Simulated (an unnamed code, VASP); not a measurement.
**WSe2 in VASP and in the unnamed code**

```
W Se
1.0
     3.31794    0.00000    0.00000
    -1.65897    2.87342    0.00000
     0.00000    0.00000   16.65814
W Se
1 2
Direct
  0.00000 0.00000 0.00000
  0.36290 0.72581 0.10864
  0.33333 0.66667 0.90021
```

Alike in both runs: task single point; functional r2SCAN; k mesh 12 × 12 × 2; occupations gaussian, width 0.05 eV; no spin polarisation.

```csv
,VASP,unnamed code
version,VASP 6.6.1,unnamed code
potentials or method,"VASP PAW PBE potentials, release 64 (W_sv, Se)","scalar-relativistic, plane waves, PAW"
plane-wave cutoff (eV),520,500
valence electrons in the cell,26,46
```

```csv
,VASP,unnamed code,unnamed code less VASP
gap on the k mesh at the Fermi level (eV),1.53,1.53,+0.002
least direct gap on the mesh (eV),1.76,1.76,+0.001
rms of the force components (eV/Å),0.955,0.962,+0.0067
```

VASP's potentials were made for PBE, not for r2SCAN. Atom by atom the forces differ by 0.017 eV/Å (rms over components). The functional is the same, so the differences come from potentials, cutoffs and numerics. VASP's potentials hold 26 valence electrons a cell and the unnamed code's 46, so a difference there can come from the potentials and not from the codes. The unnamed code's warnings: xc potential rough in thin density.

Spin-orbit coupling is off throughout.

Time and hardware:

- unnamed code: 13 s of wall time on 2 threads of an AMD EPYC 9R45 (Zen 5), started by `dft run input.yaml --threads 2 --pin off --max-ram 5120MiB --backend cpu --events-out ev --progress --plain --runs-dir out`.

Each time is that of a single run on a shared host, so it is rough. A time includes anything else that the run computed. The unnamed code was a development build.
